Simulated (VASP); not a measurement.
# PbS: single point with LDA

Crystal: PbS.

```
CELL_PARAMETERS angstrom
0.00000 2.96000 2.96000
2.96000 0.00000 2.96000
2.96000 2.96000 0.00000
ATOMIC_POSITIONS crystal
Pb 0.00000 0.00000 0.00000
S 0.50000 0.50000 0.50000
```

```yaml
Program: VASP 6.6.1
Task: single point
Functional: LDA
Potentials_or_basis: VASP PAW LDA potentials, release 64 (Pb_d, S)
Cutoff: 500 eV
k_mesh: 6 × 6 × 6
Occupations: gaussian, width 0.1 eV
Spin: no spin polarisation
Dipole_correction: no
Further_INCAR_settings: ALGO = Normal; EDIFF = 1e-06; NBANDS = 17
```

```yaml
Pressure: -2.3 GPa
Band_gap_on_the_k_mesh: 0.19 eV
```

Levels at points of the mesh, in eV from the valence-band top:
```
           k point  band 7  band 8  band 9  band 10  band 11  band 12  band 13  band 14
(0.00, 0.00, 0.00)   -6.08   -2.20   -2.20    -2.20     5.08     5.08     5.08     6.62
(0.50, 0.00, 0.00)   -8.97   -1.79   -1.79     0.00     0.19     1.82     1.82     8.48
(0.50, 0.50, 0.00)   -7.29   -5.31   -3.51    -3.51     3.70     5.47     5.58     5.58
```

It took 9.5 s on 1 thread of Intel Xeon 8481C (shared host), peak memory 0.15 GiB.

Caveat: spin-orbit coupling is left out, which moves the levels of the heavy elements. A k mesh can miss the band edges.
